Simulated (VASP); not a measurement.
A run of VASP 6.6.1:

The input INCAR:

```
SYSTEM = Ga2HN2
PREC = Accurate
ENCUT = 520
EDIFF = 1E-6
ISMEAR = 0
SIGMA = 0.05
LREAL = .FALSE.
LASPH = .TRUE.
NELM = 120
ALGO = Normal
ISIF = 2
LWAVE = .FALSE.
LCHARG = .FALSE.
LDIPOL = .TRUE.
IDIPOL = 3
DIPOL = 0.5 0.5 0.227
GGA = PE
IVDW = 12
NBANDS = 48
GGA_COMPAT = .FALSE.
NELMDL = -8
```

Contents of KPOINTS:

```
regular mesh
0
G
  6 6 1
  0 0 0
```

POSCAR

```
Ga2HN2
1.0
    6.4131457415     -0.0000000001      0.0000000000
   -3.2065728707      5.5539471303      0.0000000000
    0.0000000000      0.0000000000     18.0000000000
Ga N H
4 4 2
Direct
    0.1666666667      0.3333333333      0.2222222222
    0.1666666667      0.8333333333      0.2222222222
    0.6666666667      0.3333333333      0.2222222222
    0.6666666667      0.8333333333      0.2222222222
    0.3333333333      0.1666666667      0.2222222222
    0.3333333333      0.6666666667      0.2222222222
    0.8333333333      0.1666666667      0.2222222222
    0.8333333333      0.6666666667      0.2222222222
    0.9566068202      0.9566069296      0.2472222222
    0.5433931798      0.5433930704      0.2472222222
```

Potentials or basis: VASP PAW PBE potentials, release 64 (Ga_d, N, H).

The run is started by

```sh
$ cat potpaw_PBE.64/Ga_d/POTCAR potpaw_PBE.64/N/POTCAR potpaw_PBE.64/H/POTCAR > POTCAR
$ mpirun -np 1 vasp_std > vasp.out
```

Hardware: 1 thread of Oxide Virtual Turin-like Processor (shared host).

Q: How long does it take, and how much memory?

A: Run time: 21 min on 1 thread of Oxide Virtual Turin-like Processor, with other jobs on the host, peak memory 0.79 GiB. Counts: scf iterations 29, k points 13.
